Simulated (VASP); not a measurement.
A run of VASP 6.6.1 is set up as follows.

The input INCAR:

```
SYSTEM = Lu
PREC = Accurate
ENCUT = 520
EDIFF = 1E-6
ISMEAR = -1
SIGMA = 0.03
LREAL = .FALSE.
LASPH = .TRUE.
NELM = 60
ALGO = Normal
ISIF = 2
LWAVE = .FALSE.
LCHARG = .TRUE.
GGA = PE
LELF = .TRUE.
LVHAR = .TRUE.
NBANDS = 18
```

Contents of KPOINTS:

```
regular mesh
0
G
  13 13 13
  0 0 0
```

Contents of POSCAR:

```
Lu
1.0
    3.2028314110      0.0000000000      0.0000000000
    0.0000000000      3.2028314110      0.0000000000
    0.0000000000      0.0000000000      3.2028314110
Lu
1
Direct
    0.0000000000      0.0000000000      0.0000000000
```

Potentials or basis: VASP PAW PBE potentials, release 64 (Lu).

Launch:

```bash
$ cat potpaw_PBE.64/Lu/POTCAR > POTCAR
$ mpirun -np 1 vasp_std > vasp.out
```

Problem. What does it give for the band gap on the k mesh?

Solution. Zero (an odd number of electrons rules out a gap without spin polarisation).

Problem. Estimate the pressure.

Solution. 0.1 GPa.

Caveat: spin-orbit coupling is left out, which moves the levels of the heavy elements.

The PBE single point behind this took 25 s of wall time on one MPI rank of Intel Xeon Platinum 8375C (Ice Lake). The host was shared, so the time is rough.
